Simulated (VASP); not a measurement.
Set up this calculation in VASP 6.6.1, as the native input.

```
Task                   : single point
Functional             : PBE
Potentials or basis    : VASP PAW PBE potentials, release 64 (Si, N)
Cutoff                 : 520 eV
k mesh                 : 10 × 10 × 10
Occupations            : gaussian, width 0.1 eV
Spin                   : collinear spin, ferromagnetic start
Starting moments       : [0.0, 0.0, 0.76, 0.76, 0.76, 0.76] μB
Dipole correction      : no
Further INCAR settings : ALGO = Normal; EDIFF = 1e-07; NBANDS = 27
```

The structure of SiN2 lies in POSCAR:

```
SiN2
1.0
    3.9753222964      0.0000000000      0.0000000000
    0.0000000000      3.9753222964      0.0000000000
    0.0000000000      0.0000000000      3.9753222964
Si N
2 4
Direct
    0.0000000000      0.0000000000      0.0000000000
    0.5000000000      0.5000000000      0.5000000000
    0.2500000000      0.2500000000      0.2500000000
    0.2500000000      0.7500000000      0.7500000000
    0.7500000000      0.7500000000      0.2500000000
    0.7500000000      0.2500000000      0.7500000000
```

The input as run:

INCAR

```
  ALGO = Normal
  EDIFF = 1E-7
  ENCUT = 520
  GGA = PE
  ISIF = 2
  ISMEAR = 0
  ISPIN = 2
  LASPH = True
  LCHARG = True
  LELF = True
  LORBIT = 11
  LREAL = False
  LVHAR = True
  LWAVE = False
  MAGMOM = 0 0 0.76 0.76 0.76 0.76
  NBANDS = 27
  NELM = 150
  PREC = Accurate
  SIGMA = 0.1
```

KPOINTS

```
k-points
0
Gamma
  10 10 10
```

Potentials or basis: VASP PAW PBE potentials, release 64 (Si, N).

Command:

```console
$ cat potpaw_PBE.64/Si/POTCAR potpaw_PBE.64/N/POTCAR > POTCAR
$ mpirun -np 1 vasp_std > vasp.out
```

Results of the run:

```
Pressure                                              : -0.4 GPa
Band gap on the k mesh                                : zero (filled and empty bands overlap)
Net moment                                            : 4.00 μB per cell
Site moments                                          : Si -0.03; N +0.73 μB
Valence electrons inside the program's atomic spheres : Si 1.62; N 3.73
```

Run time: 3.1 min on 1 thread of Intel Xeon 8481C (shared host), peak memory 0.27 GiB.
